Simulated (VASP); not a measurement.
# Ti3H in VASP: a series of runs

Runs on Ti3H. Level: PBE. Tasks: single point.

All numbers are computed with VASP 6.6.1; they aren't measurements. Logs are shortened: lines on timing, memory, paths and dates and some standing lists are left out, and cuts for length are marked.

## (1) The cell of the first run

The cell holds a slab with vacuum, 8 atoms: a = 4.604 Å, b = 4.604 Å, c = 22.497 Å, α = 90.00°, β = 90.00°, γ = 120.00°.

## (2) Single point, PBE

Input file INCAR:

```
ALGO = Normal
DIPOL = 0.5 0.5 0.336
EDIFF = 1E-7
ENCUT = 520
GGA = PE
IDIPOL = 3
ISIF = 2
ISMEAR = 0
LASPH = True
LCHARG = True
LDIPOL = True
LELF = True
LREAL = False
LVACPOTAV = True
LVHAR = True
LWAVE = False
NBANDS = 47
NELM = 100
PREC = Accurate
SIGMA = 0.1
```

Input file KPOINTS:

```
k-points
0
Gamma
  6 6 1
```

Input file POSCAR:

```
Ti3H
1.0
    4.6037402166      0.0000000000      0.0000000000
   -2.3018701083      3.9869559800      0.0000000000
    0.0000000000      0.0000000000     22.4968207969
Ti H
6 2
Direct
    0.6666666667      0.3333333333      0.1778029010
    0.3333333333      0.6666666667      0.2195747826
    0.0000000000      0.0000000000      0.2613466643
    0.6666666667      0.3333333333      0.2980472831
    0.3333333333      0.6666666667      0.3304570154
    0.0000000000      0.0000000000      0.3776898467
    0.2757079166      0.7242920834      0.5110420224
    0.3909587501      0.6090412499      0.5110420224
```

Potentials or basis: VASP PAW PBE potentials, release 64 (Ti_sv, H).

The run is started by

```sh
> cat potpaw_PBE.64/Ti_sv/POTCAR potpaw_PBE.64/H/POTCAR > POTCAR
> mpirun -np 1 vasp_std > vasp.out
```

OUTCAR:

```text
EDIFF = 1E-7
   ENCUT = 520
   GGA = PE
   ISIF = 2
   ISMEAR = 0
   LASPH = True
   LREAL = False
   NELM = 100
   PREC = Accurate

 ion  position               nearest neighbor table
   1  0.667  0.333  0.178-   4 2.71   2 2.82   2 2.82   2 2.82
   2  0.333  0.667  0.220-   5 2.49   1 2.82   1 2.82   3 2.82   1 2.82   3 2.82   3 2.82
   3  0.000  0.000  0.261-   6 2.62   4 2.78   4 2.78   4 2.78   2 2.82   2 2.82   2 2.82
   4  0.667  0.333  0.298-   1 2.71   5 2.76   5 2.76   5 2.76   3 2.78   3 2.78   3 2.78
   5  0.333  0.667  0.330-   2 2.49   4 2.76   4 2.76   4 2.76   6 2.86   6 2.86   6 2.86
   6  0.000  0.000  0.378-   3 2.62   5 2.86   5 2.86   5 2.86
   7  0.276  0.724  0.511-
   8  0.391  0.609  0.511-

  LATTYP: Found a hexagonal cell.
 ALAT       =     4.6037402166
 C/A-ratio  =     4.8866399359

  Lattice vectors:

 A1 = (   4.6037402166,   0.0000000000,   0.0000000000)
 A2 = (  -2.3018701083,   3.9869559800,   0.0000000000)
 A3 = (   0.0000000000,   0.0000000000,  22.4968207969)

Analysis of symmetry for initial positions (statically):
=====================================================================
 Subroutine PRICEL returns:
 Original cell was already a primitive cell.

 Routine SETGRP: Setting up the symmetry group for a
 hexagonal supercell.

 Subroutine GETGRP returns: Found  2 space group operations
 (whereof  2 operations were pure point group operations)
 out of a pool of 24 trial point group operations.

The static configuration has the point symmetry C_1h.

Analysis of symmetry for dynamics (positions and initial velocities):
=====================================================================
 Subroutine PRICEL returns:
 Original cell was already a primitive cell.

 Routine SETGRP: Setting up the symmetry group for a
 hexagonal supercell.

 Subroutine GETGRP returns: Found  2 space group operations
 (whereof  2 operations were pure point group operations)
 out of a pool of 24 trial point group operations.

The dynamic configuration has the point symmetry C_1h.

 Subroutine INISYM returns: Found  2 space group operations
 (whereof  2 operations are pure point group operations),
 and found     1 'primitive' translations

----------------------------------------------------------------------------------------

                                     Primitive cell

  volume of cell :     412.9271

  direct lattice vectors                    reciprocal lattice vectors
     4.603740217  0.000000000  0.000000000     0.217214689  0.125408959  0.000000000
    -2.301870108  3.986955980  0.000000000     0.000000000  0.250817918  0.000000000
     0.000000000  0.000000000 22.496820797     0.000000000  0.000000000  0.044450725
[... 100 lines left out ...]
   EFERMI_NEDOS =   21; number of points for ismear=-14 and -15
   IALGO  =     38    algorithm
   IMIX   =      4    mixing-type and parameters
     AMIX     =   0.40;   BMIX     =  1.00
     AMIX_MAG =   1.60;   BMIX_MAG =  1.00
  volume/ion in A,a.u.               =      51.62       348.32
  Fermi-wavevector in a.u.,A,eV,Ry     =   0.922984  1.744187 11.590801  0.851900
  Thomas-Fermi vector in A             =   2.048571
   LORBIT       =      0    0 simple, 1 ext, 2 COOP (PROOUT), +10 PAW based schemes
   GGA     = PE    functional components
   LHFCALC =     F    Hartree Fock is set to
   AEXX    =    0.0000 exact exchange contribution
   IVDW    =     0    specifies the selected vdW correction
   LEPSILON=     F    determine dielectric tensor
   LRPA    =     F    only Hartree local field effects (RPA)
 non-spin polarized calculation
 Gauss-broadening in eV      SIGMA  =   0.10
  energy-cutoff  :      520.00
  volume of cell :      412.93
 maximum number of plane-waves:     11163
 NGX is ok and might be reduce to    36

 dipolmoment           0.000000      0.000000      0.114826 electrons x Angstroem

 number of electron      73.9999981 magnetization

 dipolmoment           0.000000      0.000000     -0.019762 electrons x Angstroem

 Free energy of the ion-electron system (eV)
  ---------------------------------------------------
  ext. energy  EPLUGINS =         0.00000000
  ---------------------------------------------------
  free energy    TOTEN  =       -48.15484673 eV

  energy without entropy =      -48.08789385  energy(sigma->0) =      -48.12137029

 E-fermi :  -0.2587     XC(G=0):  -4.2060

 val. band max:       -0.2659250799   @ k =   0.3333   0.3333   0.0000
 cond. band min:      -0.2570603866   @ k =   0.3333   0.3333   0.0000
 fundamental gap:      0.0088646933
 Fermi energy:        -0.2587032712

 k-point     1 :       0.0000    0.0000    0.0000
  band No.  band energies     occupation
      1     -57.3226      2.00000
      2     -57.2960      2.00000
      3     -56.7370      2.00000
      4     -56.6192      2.00000
      5     -56.5608      2.00000
      6     -56.4664      2.00000
[... 639 lines left out ...]
     46       1.0847      0.00000
     47       1.1861      0.00000

------------------------ aborting loop because EDIFF is reached ----------------------------------------

  FORCE on cell =-STRESS in cart. coord.  units (eV):
  Direction    XX          YY          ZZ          XY          YZ          ZX
  --------------------------------------------------------------------------------------
  -------------------------------------------------------------------------------------
  Total       -6.2370212     -4.6528916     -0.7633934      1.3718965     -0.0296950      0.0514332
  in kB      -24.1999463    -18.0534462     -2.9620037      5.3230252     -0.1152179      0.1995632
  external PRESSURE =     -15.0717988 kB  Pullay stress =       0.0000000 kB

 VOLUME and BASIS-vectors are now :
 -----------------------------------------------------------------------------
  energy-cutoff  :      520.00
  volume of cell :      412.93
      direct lattice vectors                 reciprocal lattice vectors
     4.603740217  0.000000000  0.000000000     0.217214689  0.125408959  0.000000000
    -2.301870108  3.986955980  0.000000000     0.000000000  0.250817918  0.000000000
     0.000000000  0.000000000 22.496820797     0.000000000  0.000000000  0.044450725

 POSITION                                       TOTAL-FORCE (eV/Angst)
 -----------------------------------------------------------------------------------
      2.30187      1.32899      4.00000         0.001853     -0.001070      0.136534
     -0.00000      2.65797      4.93973        -0.001614      0.000932      0.497037
      0.00000      0.00000      5.87947        -0.001423      0.000822     -0.559657
      2.30187      1.32899      6.70512        -0.000140      0.000081     -0.022194
     -0.00000      2.65797      7.43423         0.000597     -0.000344     -0.010800
      0.00000      0.00000      8.49682        -0.016160      0.009330     -0.093699
     -0.39794      2.88772     11.49682         3.017392     -1.742092      0.027902
      0.39794      2.42822     11.49682        -3.000505      1.732342      0.024877
 -----------------------------------------------------------------------------------
    total drift:                                0.000002     -0.000001      0.000184

  FREE ENERGIE OF THE ION-ELECTRON SYSTEM (eV)
  ---------------------------------------------------
  free  energy   TOTEN  =       -48.1548467304 eV

  energy  without entropy=      -48.0878938488  energy(sigma->0) =      -48.12137029

 vacuum level on the upper side and lower side of the slab         2.986         3.181
```

OSZICAR:

```text
N       E                     dE             d eps       ncg     rms          rms(c)
DAV:   1     0.821272400242E+03    0.82127E+03   -0.39523E+04  1566   0.146E+03
DAV:   2     0.626791228485E+02   -0.75859E+03   -0.74286E+03  1278   0.469E+02
DAV:   3    -0.385689143068E+02   -0.10125E+03   -0.99346E+02  2020   0.148E+02
DAV:   4    -0.579627857999E+02   -0.19394E+02   -0.19184E+02  1876   0.538E+01
[... 27 lines left out ...]
DAV:  32    -0.481548462392E+02   -0.79446E-06   -0.93174E-08   917   0.241E-03    0.511E-04
DAV:  33    -0.481548463635E+02   -0.12436E-06   -0.27201E-08   884   0.104E-03    0.194E-04
DAV:  34    -0.481548465731E+02   -0.20951E-06   -0.18282E-08   877   0.778E-04    0.261E-04
DAV:  35    -0.481548466786E+02   -0.10557E-06   -0.81022E-09   863   0.522E-04    0.225E-04
DAV:  36    -0.481548467304E+02   -0.51810E-07   -0.48180E-09   849   0.485E-04
   1 F= -.48154847E+02 E0= -.48121370E+02  d E =-.669529E-01
```

Wall time 8.5 min (1 thread of Intel Xeon 6975P-C (Granite Rapids), shared host); peak memory 0.56 GiB.

Results:

| Property | Result |
| --- | --- |
| Free energy | -48.1548 eV |
| Largest force | 3.484 eV/Å |
| Band gap on the k mesh | zero (bands 37 and 38 overlap by 0.25 eV) |

Forces in eV/Å, atoms in the order of the input:
```
Ti   0.002 -0.001  0.137
Ti  -0.002  0.001  0.497
Ti  -0.001  0.001 -0.560
Ti   0.000  0.000 -0.022
Ti   0.001  0.000 -0.011
Ti  -0.016  0.009 -0.094
H    3.017 -1.742  0.028
H   -3.001  1.732  0.025
```

## (3) Single point, PBE

Input file INCAR:

```
SYSTEM = Ti3H
PREC     = Accurate       ! precision mode
ENCUT    = 520            ! plane-wave cutoff, eV
EDIFF    = 1E-6           ! SCF threshold, eV
ISMEAR   = 0              ! smearing method
SIGMA    = 0.1            ! smearing width, eV
LREAL    = .False.        ! projectors in reciprocal space
LASPH    = .True.         ! aspherical terms in the spheres
NELM     = 60             ! most SCF steps
ALGO     = Normal         ! electronic algorithm
ISIF     = 2              ! what is computed and relaxed
LWAVE    = .False.        ! write WAVECAR
LCHARG   = .False.        ! write CHGCAR
LDIPOL   = .True.       
IDIPOL   = 3            
DIPOL    = 0.5 0.5 0.308
GGA      = PE             ! functional
NBANDS   = 47             ! bands
```

Input file KPOINTS:

```
Automatic mesh
0
Gamma
  6 6 1
  0 0 0
```

POSCAR, as its differences from that of step 2:

```diff
@@ -14,3 +14,3 @@
     0.0000000000      0.0000000000      0.3776898467
-    0.2757079166      0.7242920834      0.5110420224
-    0.3909587501      0.6090412499      0.5110420224
+    0.2592793429      0.7407206571      0.3976926730
+    0.4073873238      0.5926126762      0.3976926730
```

Potentials or basis: VASP PAW PBE potentials, release 64 (Ti_sv, H).

The run is started by

```sh
> cat potpaw_PBE.64/Ti_sv/POTCAR potpaw_PBE.64/H/POTCAR > POTCAR
> mpirun -np 1 vasp_std > vasp.out
```

It took 8.3 min on 1 thread of Intel Xeon 6975P-C (Granite Rapids), shared host; peak memory 0.56 GiB.

Results (log left out):

| Quantity | Value |
| --- | --- |
| Free energy | -48.7258 eV |
| Largest force | 2.585 eV/Å |
| Band gap on the k mesh | zero (bands 37 and 38 overlap by 0.14 eV) |

Forces on the atoms (eV/Å):
```
Ti  -0.055  0.032  0.070
Ti  -0.027  0.016  0.091
Ti  -0.099  0.057 -0.551
Ti   0.073 -0.042 -0.285
Ti  -0.268  0.154 -2.567
Ti   0.517 -0.298 -0.110
H   -1.532  0.885  1.603
H    1.392 -0.804  1.748
```

Levels at points of the mesh, in eV from the Fermi level:
```tsv
k point	band 35	band 36	band 37	band 38	band 39	band 40
(0.00, 0.00, 0.00)	-0.48	-0.43	-0.26	-0.06	-0.02	0.20
(0.50, 0.00, 0.00)	-0.39	-0.25	-0.09	-0.04	0.10	0.45
(0.50, 0.50, 0.00)	-0.40	-0.26	-0.06	0.04	0.39	0.43
```

The gap in the log of VASP goes by the Fermi energy; the results here count the filled bands.